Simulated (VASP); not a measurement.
# AlN in VASP: further runs

Runs on AlN. Level: PBE+D3(BJ). Tasks: single point.

Everything below comes from runs of VASP 6.6.1. Logs are shortened: lines on timing, memory, paths and dates and some standing lists are left out, and cuts for length are marked.

**1. The cell of the first run**

The cell holds a slab with vacuum, 4 atoms: a = 3.121 Å, b = 3.121 Å, c = 17.500 Å, α = 90.00°, β = 90.00°, γ = 120.00°.

**2. Single point, PBE+D3(BJ) (layers slid over each other)**

The input, INCAR:

```
PREC = Accurate ; ENCUT = 520
EDIFF = 1E-6 ; ISMEAR = 0
SIGMA = 0.05 ; LREAL = False
LASPH = True ; NELM = 120
ALGO = Normal ; ISIF = 2
LWAVE = False ; LCHARG = False
LDIPOL = True ; IDIPOL = 3
DIPOL = 0.5 0.5 0.380 ; GGA = PE
IVDW = 12 ; NBANDS = 16
GGA_COMPAT = False ; NELMDL = -8
```

The input, KPOINTS:

```
regular mesh
0
Gamma
  9 9 1
```

The input, POSCAR:

```
AlN
1.0
    3.1210850460      0.0000000000      0.0000000000
   -1.5605425230      2.7029389372      0.0000000000
    0.0000000000      0.0000000000     17.5000000000
Al N
2 2
Direct
    0.3333333333      0.6666666667      0.2571428571
    0.8333333333      0.6666666667      0.5028571429
    0.6666666667      0.3333333333      0.2571428571
    1.1666666667      0.3333333333      0.5028571429
```

Potentials or basis: VASP PAW PBE potentials, release 64 (Al, N).

Command:

```
> cat potpaw_PBE.64/Al/POTCAR potpaw_PBE.64/N/POTCAR > POTCAR
> mpirun -np 1 vasp_std > vasp.out
```

OUTCAR:

```text
PREC = Accurate
   ENCUT = 520
   EDIFF = 1E-6
   ISMEAR = 0
   LREAL = False
   LASPH = True
   NELM = 120
   ISIF = 2
   GGA = PE
   IVDW = 12
   NELMDL = -8
 IVDW          = 12

 ion  position               nearest neighbor table
   1  0.333  0.667  0.257-   3 1.80   3 1.80   3 1.80
   2  0.833  0.667  0.503-   4 1.80   4 1.80   4 1.80
   3  0.667  0.333  0.257-   1 1.80   1 1.80   1 1.80
   4  0.167  0.333  0.503-   2 1.80   2 1.80   2 1.80

  LATTYP: Found a hexagonal cell.
 ALAT       =     3.1210850460
 C/A-ratio  =     5.6070243976

  Lattice vectors:

 A1 = (   3.1210850460,   0.0000000000,   0.0000000000)
 A2 = (  -1.5605425230,   2.7029389372,   0.0000000000)
 A3 = (   0.0000000000,   0.0000000000,  17.5000000000)

Analysis of symmetry for initial positions (statically):
=====================================================================
 Subroutine PRICEL returns:
 Original cell was already a primitive cell.

 Routine SETGRP: Setting up the symmetry group for a
 hexagonal supercell.

 Subroutine GETGRP returns: Found  4 space group operations
 (whereof  2 operations were pure point group operations)
 out of a pool of 24 trial point group operations.

The static configuration has the point symmetry C_1h.
 The point group associated with its full space group is C_2v.

Analysis of symmetry for dynamics (positions and initial velocities):
=====================================================================
 Subroutine PRICEL returns:
 Original cell was already a primitive cell.

 Routine SETGRP: Setting up the symmetry group for a
 hexagonal supercell.

 Subroutine GETGRP returns: Found  4 space group operations
 (whereof  2 operations were pure point group operations)
 out of a pool of 24 trial point group operations.

The dynamic configuration has the point symmetry C_1h.
 The point group associated with its full space group is C_2v.

 Subroutine INISYM returns: Found  4 space group operations
 (whereof  2 operations are pure point group operations),
 and found     1 'primitive' translations

----------------------------------------------------------------------------------------

                                     Primitive cell

  volume of cell :     147.6318

  direct lattice vectors                    reciprocal lattice vectors
     3.121085046  0.000000000  0.000000000     0.320401394  0.184983831  0.000000000
    -1.560542523  2.702938937  0.000000000     0.000000000  0.369967662  0.000000000
     0.000000000  0.000000000 17.500000000     0.000000000  0.000000000  0.057142857

  length of vectors
     3.121085046  3.121085046 17.500000000     0.369967662  0.369967662  0.057142857

  position of ions in fractional coordinates (direct lattice)
     0.333333333  0.666666667  0.257142857
     0.833333333  0.666666667  0.502857143
     0.666666667  0.333333333  0.257142857
     0.166666667  0.333333333  0.502857143

  ion indices of the primitive-cell ions
   primitive index   ion index
                 1           1
                 2           2
                 3           3
                 4           4

----------------------------------------------------------------------------------------

 KPOINTS: regular mesh

Automatic generation of k-mesh.
 Grid dimensions read from file:
 generate k-points for:    9    9    1

 Generating k-lattice:

  Cartesian coordinates                     Fractional coordinates (reciprocal lattice)
     0.035600155  0.020553759  0.000000000     0.111111111 -0.000000000  0.000000000
     0.000000000  0.041107518  0.000000000     0.000000000  0.111111111  0.000000000
     0.000000000  0.000000000  0.057142857     0.000000000  0.000000000  1.000000000

  Length of vectors
     0.041107518  0.041107518  0.057142857

  Shift w.r.t. Gamma in fractional coordinates (k-lattice)
     0.000000000  0.000000000  0.000000000

 Subroutine IBZKPT returns following result:
 ===========================================

 Found     25 irreducible k-points:

 Following reciprocal coordinates:
            Coordinates               Weight
  0.000000  0.000000  0.000000      1.000000
  0.111111 -0.000000  0.000000      4.000000
  0.000000  0.111111  0.000000      2.000000
  0.222222 -0.000000  0.000000      4.000000
  0.000000  0.222222  0.000000      2.000000
  0.333333  0.000000  0.000000      4.000000
[... 16 lines left out ...]
 -0.222222 -0.444444  0.000000      4.000000
  0.444444  0.333333  0.000000      4.000000
   k-points           NKPTS =     25   k-points in BZ     NKDIM =     25   number of bands    NBANDS=     16
   number of dos      NEDOS =    301   number of ions     NIONS =      4
   total plane-waves  NPLWV =  80640
   dimension x,y,z NGX =    24 NGY =   24 NGZ =  140
   dimension x,y,z NGXF=    48 NGYF=   48 NGZF=  280
   ions per type =               2   2
   NGX,Y,Z   is equivalent  to a cutoff of  12.78, 12.78, 13.30 a.u.
   NGXF,Y,Z  is equivalent  to a cutoff of  25.57, 25.57, 26.60 a.u.
 SYSTEM =  unknown system
   PREC   = accura    normal or accurate (medium, high low for compatibility)
   ISTART =      0    job   : 0-new  1-cont  2-samecut
   ICHARG =      2    charge: 1-file 2-atom 10-const
   ISPIN  =      1    spin polarized calculation?
   LNONCOLLINEAR =      F non collinear calculations
   LSORBIT =      F    spin-orbit coupling
   LASPH  =      T    aspherical Exc in radial PAW
   ENCUT  =  520.0 eV  38.22 Ry    6.18 a.u.   5.80  5.80 32.54*2*pi/ulx,y,z
   NELM   =    120;   NELMIN=  2; NELMDL= -8     # of ELM steps
   EDIFF  = 0.1E-05   stopping-criterion for ELM
   LREAL  =      F    real-space projection
[... 7 lines left out ...]
   TEBEG  =    0.0;   TEEND  =   0.0 temperature during run
   PSTRESS=    0.0 pullay stress
   NELECT =      16.0000    total number of electrons
   NUPDOWN=      -1.0000    fix difference up-down
   EMIN   =  10.00;   EMAX   =-10.00  energy-range for DOS
   EFERMI =   0.00;   METHOD = LEGACY
   ISMEAR =     0;   SIGMA  =   0.05  broadening in eV -4-tet -1-fermi 0-gaus
   EFERMI_NEDOS =   21; number of points for ismear=-14 and -15
   IALGO  =     38    algorithm
   IMIX   =      4    mixing-type and parameters
     AMIX     =   0.40;   BMIX     =  1.00
     AMIX_MAG =   1.60;   BMIX_MAG =  1.00
  volume/ion in A,a.u.               =      36.91       249.07
  Fermi-wavevector in a.u.,A,eV,Ry     =   0.780527  1.474983  8.288984  0.609223
  Thomas-Fermi vector in A             =   1.883857
   LORBIT       =      0    0 simple, 1 ext, 2 COOP (PROOUT), +10 PAW based schemes
   GGA     = PE    functional components
   LHFCALC =     F    Hartree Fock is set to
   AEXX    =    0.0000 exact exchange contribution
   IVDW    =    12    specifies the selected vdW correction
   LEPSILON=     F    determine dielectric tensor
   LRPA    =     F    only Hartree local field effects (RPA)
 non-spin polarized calculation
 Gauss-broadening in eV      SIGMA  =   0.05
  energy-cutoff  :      520.00
  volume of cell :      147.63
 maximum number of plane-waves:      4006
   NGX = 11   NGY = 11   NGZ = 65

 dipolmoment           0.000000      0.000000      0.000110 electrons x Angstroem

 number of electron      15.9999999 magnetization

 dipolmoment           0.000000      0.000000     -0.000001 electrons x Angstroem

 Free energy of the ion-electron system (eV)
  ---------------------------------------------------
  ext. energy  EPLUGINS =         0.00000000
  ---------------------------------------------------
  free energy    TOTEN  =       -27.75496271 eV

  energy without entropy =      -27.75496271  energy(sigma->0) =      -27.75496271

 E-fermi :  -1.8223     XC(G=0):  -4.3337

 val. band max:       -2.0724702515   @ k =   0.3333   0.3333   0.0000
 cond. band min:       0.4432859696   @ k =   0.0000   0.0000   0.0000
 fundamental gap:      2.5157562211
 Fermi energy:        -1.8223224486

 k-point     1 :       0.0000    0.0000    0.0000
  band No.  band energies     occupation
      1     -15.8112      2.00000
      2     -15.7814      2.00000
      3      -4.6462      2.00000
      4      -4.0992      2.00000
      5      -2.8102      2.00000
      6      -2.8095      2.00000
[... 8 lines left out ...]
     15       6.0733      0.00000
     16       8.1688      0.00000

 k-point     2 :       0.1111   -0.0000    0.0000
  band No.  band energies     occupation
      1     -15.6786      2.00000
      2     -15.6500      2.00000
      3      -4.4713      2.00000
      4      -3.9459      2.00000
      5      -3.4570      2.00000
      6      -3.4320      2.00000
[... 8 lines left out ...]
     15       6.1798      0.00000
     16       8.2688      0.00000

 k-point     3 :       0.0000    0.1111    0.0000
  band No.  band energies     occupation
      1     -15.6786      2.00000
      2     -15.6499      2.00000
      3      -4.4715      2.00000
      4      -3.9449      2.00000
      5      -3.4650      2.00000
      6      -3.4274      2.00000
[... 8 lines left out ...]
     15       6.1775      0.00000
     16       8.2704      0.00000

 k-point     4 :       0.2222   -0.0000    0.0000
  band No.  band energies     occupation
      1     -15.3141      2.00000
      2     -15.2895      2.00000
      3      -4.7735      2.00000
      4      -4.7449      2.00000
      5      -3.9542      2.00000
      6      -3.4868      2.00000
[... 8 lines left out ...]
     15       6.6629      0.00000
     16       7.4175      0.00000
[... 324 lines left out ...]
 k-point    22 :       0.3333    0.2222    0.0000
  band No.  band energies     occupation
      1     -14.3130      2.00000
      2     -14.3062      2.00000
      3      -6.3934      2.00000
      4      -6.3778      2.00000
      5      -4.8742      2.00000
      6      -4.8582      2.00000
[... 8 lines left out ...]
     15       6.9776      0.00000
     16       7.6346      0.00000

 k-point    23 :      -0.2222   -0.4444    0.0000
  band No.  band energies     occupation
      1     -14.3149      2.00000
      2     -14.3040      2.00000
      3      -6.4149      2.00000
      4      -6.3588      2.00000
      5      -4.8713      2.00000
      6      -4.8594      2.00000
[... 8 lines left out ...]
     15       6.8945      0.00000
     16       7.6544      0.00000

 k-point    24 :       0.4444    0.3333    0.0000
  band No.  band energies     occupation
      1     -14.3114      2.00000
      2     -14.3080      2.00000
      3      -6.3900      2.00000
      4      -6.3788      2.00000
      5      -4.8830      2.00000
      6      -4.8514      2.00000
[... 8 lines left out ...]
     15       7.1578      0.00000
     16       7.6085      0.00000

 [... further k-points ...]

------------------------ aborting loop because EDIFF is reached ----------------------------------------

 vacuum level on the upper side and lower side of the slab       (xc-potential included)        -0.111        -0.111

 Edisp (eV)   -0.47002

 E8    (eV) :    -0.1869

  FORCE on cell =-STRESS in cart. coord.  units (eV):
  Direction    XX          YY          ZZ          XY          YZ          ZX
  --------------------------------------------------------------------------------------
  -------------------------------------------------------------------------------------
  Total      -0.03500    -0.13130    -0.45964     0.00000     0.00000     0.00000
  in kB      -0.37988    -1.42495    -4.98823     0.00000     0.00000     0.00000
  external pressure =       -2.26 kB  Pullay stress =        0.00 kB

 VOLUME and BASIS-vectors are now :
 -----------------------------------------------------------------------------
  energy-cutoff  :      520.00
  volume of cell :      147.63
      direct lattice vectors                 reciprocal lattice vectors
     3.121085046  0.000000000  0.000000000     0.320401394  0.184983831  0.000000000
    -1.560542523  2.702938937  0.000000000     0.000000000  0.369967662  0.000000000
     0.000000000  0.000000000 17.500000000     0.000000000  0.000000000  0.057142857

 POSITION                                       TOTAL-FORCE (eV/Angst)
 -----------------------------------------------------------------------------------
     -0.00000      1.80196      4.50000        -0.000000     -0.009109      0.097644
      1.56054      1.80196      8.80000        -0.000000     -0.009109     -0.097644
      1.56054      0.90098      4.50000         0.000000      0.009109      0.001653
      0.00000      0.90098      8.80000         0.000000      0.009109     -0.001653
 -----------------------------------------------------------------------------------
    total drift:                               -0.000002     -0.000069     -0.000019

  FREE ENERGIE OF THE ION-ELECTRON SYSTEM (eV)
  ---------------------------------------------------
  free  energy   TOTEN  =       -28.2249816872 eV

  energy  without entropy=      -28.2249816872  energy(sigma->0) =      -28.22498169

 vacuum level on the upper side and lower side of the slab         3.132         3.133
```

Run time: 88 s. Hardware: 1 thread of Intel Xeon Platinum 8488C (Sapphire Rapids), shared host; peak memory 0.28 GiB.

What came out:

| Item | Value |
| --- | --- |
| Free energy | -28.2250 eV |
| Largest force | 0.098 eV/Å |
| Band gap on the k mesh | 2.52 eV (least direct gap 3.25 eV) |
| Dispersion energy per atom | -0.118 eV |

Forces in eV/Å, atoms in the order of the input:
```
Al   0.000 -0.009  0.098
Al   0.000 -0.009 -0.098
N    0.000  0.009  0.002
N    0.000  0.009 -0.002
```

Caveat: the cell differs from its parent crystal (layers slid over each other).

**3. Single point, PBE+D3(BJ) (layers slid over each other)**

The input, INCAR:

```
ALGO = Normal
DIPOL = 0.5 0.5 0.409
EDIFF = 1E-6
ENCUT = 520
GGA = PE
GGA_COMPAT = False
IDIPOL = 3
ISIF = 2
ISMEAR = 0
IVDW = 12
LASPH = True
LCHARG = False
LDIPOL = True
LREAL = False
LWAVE = False
NBANDS = 16
NELM = 120
NELMDL = -8
PREC = Accurate
SIGMA = 0.05
```

The input, KPOINTS:

```
k-points
0
Gamma
  9 9 1
```

The input, POSCAR:

```
AlN
1.0
    3.1210850460      0.0000000000      0.0000000000
   -1.5605425230      2.7029389372      0.0000000000
    0.0000000000      0.0000000000     17.5000000000
Al N
2 2
Direct
    0.3333333333      0.6666666667      0.2571428571
    0.8333333333      0.6666666667      0.5600000000
    0.6666666667      0.3333333333      0.2571428571
    1.1666666667      0.3333333333      0.5600000000
```

Potentials or basis: VASP PAW PBE potentials, release 64 (Al, N).

Command:

```
> cat potpaw_PBE.64/Al/POTCAR potpaw_PBE.64/N/POTCAR > POTCAR
> mpirun -np 1 vasp_std > vasp.out
```

It took 81 s on 1 thread of Intel Xeon Platinum 8488C (Sapphire Rapids), shared host; peak memory 0.28 GiB.

It converged, with:

- Free energy: -28.1594 eV
- Largest force: 0.034 eV/Å
- Band gap on the k mesh: 2.62 eV (least direct gap 3.33 eV)
- Dispersion energy per atom: -0.105 eV

Forces on the atoms (eV/Å):
```
Al   0.000 -0.001  0.034
Al   0.000 -0.001 -0.034
N    0.000  0.001  0.006
N    0.000  0.001 -0.006
```

Levels at points of the mesh, in eV from the valence-band top:
```csv
k point,band 5,band 6,band 7,band 8,band 9,band 10,band 11,band 12
"(0.00, 0.00, 0.00)",-0.72,-0.72,-0.72,-0.72,2.62,3.36,4.85,5.80
```

Caveat: the cell differs from its parent crystal (layers slid over each other).
